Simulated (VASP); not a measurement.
# C in VASP: single point with r2SCAN

Aim: the single point of C with r2SCAN.

Program: VASP 6.6.1. These are calculated values, not measurements. Logs are shortened: lines on timing, memory, paths and dates and some standing lists are left out, and cuts for length are marked.

## Step 1: The cell of the first run

The cell holds a slab with vacuum, 4 atoms: a = 2.456 Å, b = 2.456 Å, c = 24.134 Å, α = 90.00°, β = 90.00°, γ = 120.00°.

## Step 2: Single point, r2SCAN

File POSCAR:

```
C
1.0
    2.4562275060      0.0000000000      0.0000000000
   -1.2281137530      2.1271554177      0.0000000000
    0.0000000000      0.0000000000     24.1339601687
C
4
Direct
    0.0000000000      0.0000000000      0.5704687700
    0.0000000000      0.0000000000      0.4295312300
    0.3333333300      0.6666666700      0.4295245600
    0.6666666700      0.3333333300      0.5704754400
```

File INCAR.step1:

```
SYSTEM = C
PREC = Accurate
ENCUT = 660
ISMEAR = 0
SIGMA = 0.1
LREAL = .FALSE.
LASPH = .TRUE.
NELM = 120
NBANDS = 16
GGA = PE
ALGO = Normal
EDIFF = 1E-5
LWAVE = .TRUE.
LCHARG = .FALSE.
GGA_COMPAT = .FALSE.
```

File INCAR.step2:

```
SYSTEM = C
PREC = Accurate
ENCUT = 660
EDIFF = 1E-6
ISMEAR = 0
SIGMA = 0.1
LREAL = .FALSE.
LASPH = .TRUE.
NELM = 120
ALGO = Normal
ISIF = 2
LWAVE = .FALSE.
LCHARG = .FALSE.
METAGGA = R2SCAN
LMIXTAU = .TRUE.
NBANDS = 16
ISTART = 1
GGA_COMPAT = .FALSE.
```

File KPOINTS:

```
Automatic mesh
0
G
  9 9 1
  0 0 0
```

Potentials or basis: VASP PAW PBE potentials, release 64 (C).

On the command line:

```sh
$ cat potpaw_PBE.64/C/POTCAR > POTCAR
$ cp INCAR.step1 INCAR
$ mpirun -np 1 vasp_std > vasp.out
$ cp INCAR.step2 INCAR
$ mpirun -np 1 vasp_std > vasp.out
```

OUTCAR:

```text
SYSTEM = C
   PREC = Accurate
   ENCUT = 660
   EDIFF = 1E-6
   ISMEAR = 0
   LREAL = .FALSE.
   LASPH = .TRUE.
   NELM = 120
   ISIF = 2
   METAGGA = R2SCAN
   ISTART = 1

 ion  position               nearest neighbor table
   1  0.000  0.000  0.570-   4 1.42   4 1.42   4 1.42
   2  0.000  0.000  0.430-   3 1.42   3 1.42   3 1.42
   3  0.333  0.667  0.430-   2 1.42   2 1.42   2 1.42
   4  0.667  0.333  0.570-   1 1.42   1 1.42   1 1.42

  LATTYP: Found a hexagonal cell.
 ALAT       =     2.4562275060
 C/A-ratio  =     9.8256208392

  Lattice vectors:

 A1 = (   2.4562275060,   0.0000000000,   0.0000000000)
 A2 = (  -1.2281137530,   2.1271554177,   0.0000000000)
 A3 = (   0.0000000000,   0.0000000000,  24.1339601687)

Analysis of symmetry for initial positions (statically):
=====================================================================
 Subroutine PRICEL returns:
 Original cell was already a primitive cell.

 Routine SETGRP: Setting up the symmetry group for a
 hexagonal supercell.

 Subroutine GETGRP returns: Found 12 space group operations
 (whereof 12 operations were pure point group operations)
 out of a pool of 24 trial point group operations.

The static configuration has the point symmetry D_3d.

Analysis of symmetry for dynamics (positions and initial velocities):
=====================================================================
 Subroutine PRICEL returns:
 Original cell was already a primitive cell.

 Routine SETGRP: Setting up the symmetry group for a
 hexagonal supercell.

 Subroutine GETGRP returns: Found 12 space group operations
 (whereof 12 operations were pure point group operations)
 out of a pool of 24 trial point group operations.

The dynamic configuration has the point symmetry D_3d.

 Subroutine INISYM returns: Found 12 space group operations
 (whereof 12 operations are pure point group operations),
 and found     1 'primitive' translations

----------------------------------------------------------------------------------------

                                     Primitive cell

  volume of cell :     126.0946

  direct lattice vectors                    reciprocal lattice vectors
[... 75 lines left out ...]
   LASPH  =      T    aspherical Exc in radial PAW
   ENCUT  =  660.0 eV  48.51 Ry    6.96 a.u.   5.15  5.15 50.55*2*pi/ulx,y,z
   NELM   =    120;   NELMIN=  2; NELMDL=  0     # of ELM steps
   EDIFF  = 0.1E-05   stopping-criterion for ELM
   LREAL  =      F    real-space projection
   EDIFFG = 0.1E-04   stopping-criterion for IOM
   NSW    =      0    number of steps for IOM
   IBRION =     -1    ionic relax: 0-MD 1-quasi-New 2-CG
   NFREE  =      0    steps in history (QN), initial steepest desc. (CG)
   ISIF   =      2    stress and relaxation
   ISYM   =      2    0-nonsym 1-usesym 2-fastsym
   POTIM  = 0.5000    time-step for ionic-motion
   TEBEG  =    0.0;   TEEND  =   0.0 temperature during run
   PSTRESS=    0.0 pullay stress
   NELECT =      16.0000    total number of electrons
   NUPDOWN=      -1.0000    fix difference up-down
   EMIN   =  10.00;   EMAX   =-10.00  energy-range for DOS
   EFERMI =   0.00;   METHOD = LEGACY
   ISMEAR =     0;   SIGMA  =   0.10  broadening in eV -4-tet -1-fermi 0-gaus
   EFERMI_NEDOS =   21; number of points for ismear=-14 and -15
   IALGO  =     38    algorithm
   IMIX   =      4    mixing-type and parameters
     AMIX     =   0.40;   BMIX     =  1.00
     AMIX_MAG =   1.60;   BMIX_MAG =  1.00
  volume/ion in A,a.u.               =      31.52       212.73
  Fermi-wavevector in a.u.,A,eV,Ry     =   0.822652  1.554586  9.207823  0.676756
  Thomas-Fermi vector in A             =   1.934024
   LORBIT       =      0    0 simple, 1 ext, 2 COOP (PROOUT), +10 PAW based schemes
   METAGGA = R2SCAN    functional components
   LHFCALC =     F    Hartree Fock is set to
   AEXX    =    0.0000 exact exchange contribution
   IVDW    =     0    specifies the selected vdW correction
   LEPSILON=     F    determine dielectric tensor
   LRPA    =     F    only Hartree local field effects (RPA)
 non-spin polarized calculation
 Gauss-broadening in eV      SIGMA  =   0.10
  energy-cutoff  :      660.00
  volume of cell :      126.09
 maximum number of plane-waves:      4885
 NGX is ok and might be reduce to    24

 number of electron      15.9999999 magnetization

 Free energy of the ion-electron system (eV)
  ---------------------------------------------------
  ext. energy  EPLUGINS =         0.00000000
  ---------------------------------------------------
  free energy    TOTEN  =       -39.72429047 eV

  energy without entropy =      -39.72150426  energy(sigma->0) =      -39.72289737

 E-fermi :  -1.7958     XC(G=0):  -3.3535

 val. band max:       -1.7957858864   @ k =   0.3333   0.3333   0.0000
 cond. band min:      -1.4526788902   @ k =   0.3333   0.3333   0.0000
 fundamental gap:      0.3431069962
 Fermi energy:        -1.7957855153

 k-point     1 :       0.0000    0.0000    0.0000
  band No.  band energies     occupation
      1     -22.7053      2.00000
      2     -22.5721      2.00000
      3     -10.3744      2.00000
      4      -9.4436      2.00000
      5      -5.0137      2.00000
      6      -5.0137      2.00000
[... 205 lines left out ...]
      3     -15.3021      2.00000
      4     -15.2609      2.00000
      5     -12.9618      2.00000
      6     -12.9618      2.00000
[... 8 lines left out ...]
     15      11.8186      0.00000
     16      12.6548      0.00000

------------------------ aborting loop because EDIFF is reached ----------------------------------------

  FORCE on cell =-STRESS in cart. coord.  units (eV):
  Direction    XX          YY          ZZ          XY          YZ          ZX
  --------------------------------------------------------------------------------------
  -------------------------------------------------------------------------------------
  Total        0.0552941      0.0552941     -0.0612735      0.0000000      0.0000000      0.0000000
  in kB        0.7025755      0.7025755     -0.7785508      0.0000000      0.0000000      0.0000000
  external PRESSURE =       0.2088667 kB  Pullay stress =       0.0000000 kB

 VOLUME and BASIS-vectors are now :
 -----------------------------------------------------------------------------
  energy-cutoff  :      660.00
  volume of cell :      126.09
      direct lattice vectors                 reciprocal lattice vectors
     2.456227506  0.000000000  0.000000000     0.407128410  0.235055697  0.000000000
    -1.228113753  2.127155418  0.000000000     0.000000000  0.470111395  0.000000000
     0.000000000  0.000000000 24.133960169     0.000000000  0.000000000  0.041435388

 POSITION                                       TOTAL-FORCE (eV/Angst)
 -----------------------------------------------------------------------------------
      0.00000      0.00000     13.76767        -0.000000      0.000000     -0.004518
      0.00000      0.00000     10.36629         0.000000      0.000000      0.004518
     -0.00000      1.41810     10.36613        -0.000000      0.000000     -0.019978
      1.22811      0.70905     13.76783         0.000000     -0.000000      0.019978
 -----------------------------------------------------------------------------------
    total drift:                                0.000000     -0.000000      0.000000

  FREE ENERGIE OF THE ION-ELECTRON SYSTEM (eV)
  ---------------------------------------------------
  free  energy   TOTEN  =       -39.7242904726 eV

  energy  without entropy=      -39.7215042610  energy(sigma->0) =      -39.72289737
```

OSZICAR.step1:

```text
N       E                     dE             d eps       ncg     rms          rms(c)
DAV:   1     0.131813461905E+03    0.13181E+03   -0.71262E+03   384   0.942E+02
DAV:   2    -0.237389344208E+02   -0.15555E+03   -0.13512E+03   616   0.194E+02
DAV:   3    -0.390780382881E+02   -0.15339E+02   -0.15140E+02   456   0.682E+01
DAV:   4    -0.394097604503E+02   -0.33172E+00   -0.33047E+00   560   0.123E+01
DAV:   5    -0.394178450961E+02   -0.80846E-02   -0.80740E-02   536   0.191E+00    0.904E+00
DAV:   6    -0.375425696657E+02    0.18753E+01   -0.14378E+00   504   0.701E+00    0.528E+00
DAV:   7    -0.368839133501E+02    0.65866E+00   -0.20094E+00   544   0.819E+00    0.140E+00
DAV:   8    -0.368783277662E+02    0.55856E-02   -0.96618E-02   560   0.173E+00    0.234E-01
DAV:   9    -0.368779187164E+02    0.40905E-03   -0.38266E-03   488   0.356E-01    0.105E-01
DAV:  10    -0.368750499744E+02    0.28687E-02   -0.25172E-03   544   0.267E-01    0.824E-02
DAV:  11    -0.368749152205E+02    0.13475E-03   -0.27026E-04   512   0.108E-01    0.367E-02
DAV:  12    -0.368752794899E+02   -0.36427E-03   -0.35038E-04   520   0.943E-02    0.250E-02
DAV:  13    -0.368757382593E+02   -0.45877E-03   -0.96714E-05   456   0.558E-02    0.184E-02
DAV:  14    -0.368760584909E+02   -0.32023E-03   -0.18984E-05   480   0.257E-02    0.777E-03
DAV:  15    -0.368763553526E+02   -0.29686E-03   -0.21071E-05   464   0.184E-02    0.377E-03
DAV:  16    -0.368764136358E+02   -0.58283E-04   -0.23088E-06   352   0.675E-03    0.285E-03
DAV:  17    -0.368764287075E+02   -0.15072E-04   -0.81912E-07   376   0.374E-03    0.456E-04
DAV:  18    -0.368764357900E+02   -0.70825E-05   -0.24033E-07   320   0.195E-03
   1 F= -.36876436E+02 E0= -.36875043E+02  d E =-.278634E-02
```

Wall time 3.9 min (1 thread of Intel Xeon 8481C, shared host); peak memory 0.37 GiB.

What came out:

```yaml
Free_energy: -39.7243 eV
Largest_force: 0.020 eV/Å
Band_gap_on_the_k_mesh: zero (filled and empty bands touch)
```

Forces on the atoms (eV/Å):
```
C    0.000  0.000 -0.005
C    0.000  0.000  0.005
C    0.000  0.000 -0.020
C    0.000  0.000  0.020
```

Caveat: there is no dipole correction, which matters where the two faces differ; the PAW data sets were made with another functional, which shifts forces and pressure a little.

The gap in the log of VASP goes by the Fermi energy; the results here count the filled bands.